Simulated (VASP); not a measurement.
The system is B.

```
CELL_PARAMETERS angstrom
2.16234 0.00000 0.00000
0.00000 3.00681 0.00000
0.00000 0.00000 2.82397
ATOMIC_POSITIONS crystal
B 0.00000 0.00000 0.87880
B 0.50000 0.50000 0.12120
```

The cell was generated, and may not be a known phase.

| Item | Value |
| --- | --- |
| Program | VASP 6.6.1 |
| Task | relaxation of cell and atoms |
| Functional | PBE |
| Potentials or basis | VASP PAW PBE potentials, release 64 (B) |
| Cutoff | 500 eV |
| k mesh | 8 × 6 × 6 |
| Occupations | gaussian, width 0.1 eV |
| Spin | no spin polarisation |

At the start: pressure -37.8 GPa; volume 9.18 Å³/atom.

Question: How do energy, volume and symmetry change on relaxing?

Answer: Over 18 steps the energy falls by 1021.1 meV/atom and the volume is 9.10 Å³/atom (-0.8 %); space group Pmmn (No. 59, to 0.1 Å) before and after.

Step by step:
| step | energy change (eV) | largest force (eV/Å) | pressure (GPa) | volume (Å³) |
| --- | --- | --- | --- | --- |
| 1 | 0.0000 | 1.5534 | -37.81 | 18.36 |
| 2 | -1.1015 | 0.1795 | 14.06 | 13.15 |
| 3 | -1.1027 | 0.1237 | 10.75 | 13.30 |
| 4 | -1.2977 | 0.0340 | 29.07 | 12.89 |
| 5 | -1.3119 | 0.0228 | 22.31 | 12.99 |
| 6 | -1.5405 | 0.1803 | 6.21 | 14.53 |
| 7 | -1.5757 | 0.3517 | 2.41 | 15.33 |
| 8 | -1.8292 | 0.6896 | -5.43 | 16.44 |
| 9 | -1.8736 | 0.6253 | -7.39 | 16.97 |
| 10 | -1.9849 | 0.6367 | 7.50 | 16.94 |
| 11 | -1.9819 | 0.5412 | 10.37 | 16.92 |
| 12 | -1.9853 | 0.6148 | 8.36 | 16.94 |
| 13 | -2.0328 | 0.1134 | 4.47 | 17.96 |
| 14 | -2.0332 | 0.0435 | 4.65 | 17.86 |
| 15 | -2.0365 | 0.0730 | -3.51 | 18.39 |
| 16 | -2.0407 | 0.0563 | -0.13 | 18.16 |
| 17 | -2.0421 | 0.0096 | 0.21 | 18.22 |
| 18 | -2.0422 | 0.0038 | 0.14 | 18.21 |

Final structure:
```xyz
2
Lattice="1.6140 0.0000 0.0000 0.0000 2.8704 0.0000 0.0000 0.0000 3.9297" Properties=species:S:1:pos:R:3 pbc="T T T"
B     0.0000    0.0000    3.4752
B     0.8070    1.4352    0.4544
```

Caveat: the k points lie up to 0.49 Å⁻¹ apart in the final cell, too coarse for converged energies and pressures of a metal; a cell axis changed by over 15 % at a fixed basis, so the end point is rough; this functional lacks dispersion, which binds layers or chains, so the pressure and a relaxed spacing across them are unreliable.

Run time: the PBE cell relaxation behind this (2 atoms in its input) took 56 s (wall time) on one MPI rank of Intel Xeon 8481C. Launch command: `mpirun -np 1 vasp_std > vasp.out`. The host was shared, so the time is rough.
